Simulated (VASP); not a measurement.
**LiCl: single point with LDA**

The system is LiCl.

```
Li Cl
1.0
     0.00000    2.56477    2.56477
     2.56477    0.00000    2.56477
     2.56477    2.56477    0.00000
Li Cl
1 1
Direct
  0.00000 0.00000 0.00000
  0.50000 0.50000 0.50000
```

```
Program                : VASP 6.6.1
Task                   : single point
Functional             : LDA
Potentials or basis    : VASP PAW LDA potentials, release 64 (Li_sv, Cl)
Cutoff                 : 750 eV
k mesh                 : 4 × 4 × 4
Occupations            : gaussian, width 0.01 eV
Spin                   : no spin polarisation
Dipole correction      : no
Further INCAR settings : ALGO = Normal; EDIFF = 1e-06; NBANDS = 12
```

- Pressure: -3.2 GPa
- Band gap on the k mesh: 5.99 eV

Levels at points of the mesh, in eV from the valence-band top:
| k point | band 3 | band 4 | band 5 | band 6 | band 7 | band 8 |
| --- | --- | --- | --- | --- | --- | --- |
| (0.00, 0.00, 0.00) | 0.00 | 0.00 | 0.00 | 5.99 | 11.73 | 11.73 |
| (0.50, 0.00, 0.00) | -2.90 | -0.26 | -0.26 | 6.41 | 9.21 | 9.21 |
| (0.50, 0.50, 0.00) | -3.00 | -1.14 | -1.14 | 7.62 | 8.00 | 12.09 |

It took 2.9 s on 1 thread of Intel(R) Xeon(R) Platinum 8375C CPU @ 2.90GHz (Ice Lake), on a shared host, peak memory 0.14 GiB.

Caveat: the k points lie up to 0.53 Å⁻¹ apart. A k mesh can miss the band edges.
